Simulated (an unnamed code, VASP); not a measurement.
## MgSe: VASP beside the unnamed code

```
CELL_PARAMETERS angstrom
0.00000 2.73372 2.73372
2.73372 0.00000 2.73372
2.73372 2.73372 0.00000
ATOMIC_POSITIONS crystal
Mg 0.00263 0.01421 0.02857
Se 0.54898 0.46117 0.49766
```

Alike in both runs: task single point; functional PBE; k mesh 4 × 4 × 4; occupations gaussian, width 0.1 eV; no spin polarisation.

|  | VASP | unnamed code |
| --- | --- | --- |
| version | VASP 6.6.1 | unnamed code |
| potentials or method | VASP PAW PBE potentials, release 64 (Mg, Se), cutoff 600 eV | scalar-relativistic, plane waves, PAW |
| valence electrons in the cell | 8 | 26 |

The unnamed code gave:

```
gap on the k mesh at the Fermi level (eV)                     : 1.80
least direct gap on the mesh (eV)                             : 2.53
pressure (GPa)                                                : 3.3
traceless stress, the component that is largest in VASP (GPa) : 3.39
rms of the force components (eV/Å)                            : 0.402
```

**Question.** Estimate VASP's values.

**Answer.** gap on the k mesh at the Fermi level (eV): 1.78; least direct gap on the mesh (eV): 2.52; pressure (GPa): 3.1; traceless stress, the component that is largest in VASP (GPa): 3.40; rms of the force components (eV/Å): 0.404.

Atom by atom the forces differ by 0.002 eV/Å (rms over components). The functional is the same, so the differences come from potentials, cutoffs and numerics. VASP's potentials hold 8 valence electrons a cell and the unnamed code's 26, so a difference there can come from the potentials and not from the codes.

The k mesh is coarse, so the values compare programs but aren't converged.

Cost of the runs:

- unnamed code: 4.2 s of wall time on 1 thread (processor not recorded), started by `dft run input.yaml --threads 1 --pin off --max-ram 1331MiB --backend cpu --events-out ev --progress --plain --runs-dir out`.

Each time is that of a single run on a host shared with other jobs, which can slow it. A time includes anything else that the run computed. The unnamed code was a development build. These times show the scale of the cost.
